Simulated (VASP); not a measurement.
Set up this calculation in VASP 6.6.1, as the native input.

```
Task                   : electric field gradients
Functional             : PBEsol
Potentials or basis    : VASP PAW PBE potentials, release 64 (Ta_pv)
Cutoff                 : 400 eV
k mesh                 : 15 × 15 × 15
Occupations            : fermi-dirac, width 0.05 eV
Spin                   : no spin polarisation
Dipole correction      : no
Further INCAR settings : ALGO = Normal; EDIFF = 1e-08; NBANDS = 12
```

The structure of Ta lies in POSCAR:

```
Ta
1.0
   -1.6512800000      1.6512800000      1.6677928000
    1.6512800000     -1.6512800000      1.6677928000
    1.6512800000      1.6512800000     -1.6677928000
Ta
1
Direct
    0.0000000000      0.0000000000      0.0000000000
```

This cell differs from its parent crystal: zz strain of +1 %.

The input as run:

INCAR

```
SYSTEM = Ta
ALGO = Normal ; EDIFF = 1E-8
ENCUT = 400 ; GGA = PS
GGA_COMPAT = .False. ; ISIF = 2
ISMEAR = -1 ; LASPH = .True.
LCHARG = .False. ; LEFG = .True.
LREAL = .False. ; LWAVE = .False.
NBANDS = 12 ; NELM = 120
PREC = Accurate ; SIGMA = 0.05
```

KPOINTS

```
k-points
0
Gamma
  15 15 15
  0 0 0
```

Potentials or basis: VASP PAW PBE potentials, release 64 (Ta_pv).

Command:

```console
$ cat potpaw_PBE.64/Ta_pv/POTCAR > POTCAR
$ mpirun -np 1 vasp_std > vasp.out
```

It gave:

* Pressure: -5.8 GPa
* Band gap on the k mesh: zero (an odd number of electrons rules out a gap without spin polarisation)
* Largest electric field gradient by atom: Ta +5.9 V/Å²

Caveat: the cell differs from its parent crystal (zz strain of +1 %); the cell stands under tension; without QUAD_EFG the Cq values of the log hold for a quadrupole moment of 1 mb, not for the nuclei; the PAW data sets were made with another functional, which shifts forces and pressure a little; spin-orbit coupling is left out, which moves the levels of the heavy elements.

Run time: 31 s on 1 thread of Intel Xeon 8481C, with other jobs on the host, peak memory 0.16 GiB.
